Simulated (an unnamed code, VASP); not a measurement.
TePtS in VASP and in the unnamed code

The input POSCAR:

```
TePtS
1.0
    3.7922560449      0.0000000000      0.0000000000
   -1.8961280225      3.2678508184      0.0000000000
    0.0000000000      0.0000000000     30.1057745008
Pt S Te
1 1 1
Direct
    0.0001580729      0.0003161457      0.3014890497
    0.3336871227      0.6673742455      0.3413422626
    0.6661548044      0.3323096088      0.2540066017
```

The input INCAR.step1:

```
SYSTEM = TePtS
ALGO = Normal
DIPOL = 0.5 0.5 0.299
EDIFF = 1E-4
ENCUT = 520
GGA = PE
IDIPOL = 3
ISMEAR = 0
LASPH = .TRUE.
LCHARG = .FALSE.
LDIPOL = .TRUE.
LREAL = .FALSE.
LWAVE = .TRUE.
NBANDS = 18
NELM = 100
PREC = Accurate
SIGMA = 0.01
```

INCAR.step2

```
SYSTEM = TePtS
ALGO = Normal
DIPOL = 0.5 0.5 0.299
EDIFF = 1E-6
ENCUT = 520
IDIPOL = 3
ISIF = 2
ISMEAR = 0
ISTART = 1
LASPH = .TRUE.
LCHARG = .FALSE.
LDIPOL = .TRUE.
LMIXTAU = .TRUE.
LREAL = .FALSE.
LWAVE = .FALSE.
METAGGA = R2SCAN
NBANDS = 18
NELM = 100
PREC = Accurate
SIGMA = 0.01
```

Contents of KPOINTS:

```
k-points
0
G
  12 12 1
  0 0 0
```

Input for the unnamed code:

```yaml
crystal:
  lattice:
    - [3.7922560449, 0.0, 0.0]
    - [-1.8961280225, 3.2678508184, 0.0]
    - [0.0, 0.0, 30.1057745008]
  atoms:
    - { symbol: Pt, position: [0.0001580729, 0.0003161457, 0.3014890497] }
    - { symbol: S, position: [0.3336871227, 0.6673742455, 0.3413422626] }
    - { symbol: Te, position: [0.6661548044, 0.3323096088, 0.2540066017] }
  periodic: [true, true, false]
kpoints:
  mp_grid: { grid: [12, 12, 1] }
  band_path:
    path:
      - [0.0, 0.0, 0.0]
      - [0.5, 0.0, 0.0]
      - [0.3333333333, 0.3333333333, 0.0]
      - [0.2, 0.0, 0.0]
      - [-0.125, 0.25, 0.0]
    npoints: 1
hamiltonian:
  xc: r2scan
scf:
  occupations: { method: fixed }
  n_extra_bands: 4
output:
  forces: true
  stress: true
  eigenvalues: true
```

Change from the starting cell: uniaxial_x strain +0.5%.

Alike in both runs: task single point; functional r2SCAN; k mesh 12 × 12 × 1; no spin polarisation.

|  | VASP | unnamed code |
| --- | --- | --- |
| version | VASP 6.6.1 | unnamed code |
| potentials or method | VASP PAW PBE potentials, release 64 (Pt, S, Te) | plane waves, PAW |
| plane-wave cutoff (eV) | 520 | 500 |
| occupations | gaussian, width 0.01 eV | fixed |
| valence electrons in the cell | 22 | 40 |

|  | VASP | unnamed code | unnamed code less VASP |
| --- | --- | --- | --- |
| gap on the k mesh at the Fermi level (eV) | 1.09 | 1.09 | -0.005 |
| rms of the force components (eV/Å) | 0.009 | 0.003 | -0.0056 |

VASP's potentials were made for PBE, not for r2SCAN. Atom by atom the forces differ by 0.008 eV/Å (rms over components). VASP's potentials hold 22 valence electrons a cell and the unnamed code's 40, so a difference there can come from the potentials and not from the codes.

Spin-orbit coupling is off throughout.

How long it took:

|  | VASP | unnamed code |
| --- | --- | --- |
| wall time | not given | 26 s |
| run on | 1 core | 4 threads |
| processor | AMD EPYC 7R13 (Zen 3) | Arm Neoverse V2 |
| launch command | `mpirun -np 1 vasp_std > vasp.out` | `dft run input.yaml --threads 4 --pin off --max-ram 5529MiB --backend cpu --events-out ev --progress --plain --runs-dir out` |

Each run was timed once on a host shared with other jobs, which can slow it. A run may also have computed things that aren't shown. The unnamed code was a development build. These times show the scale of the cost.
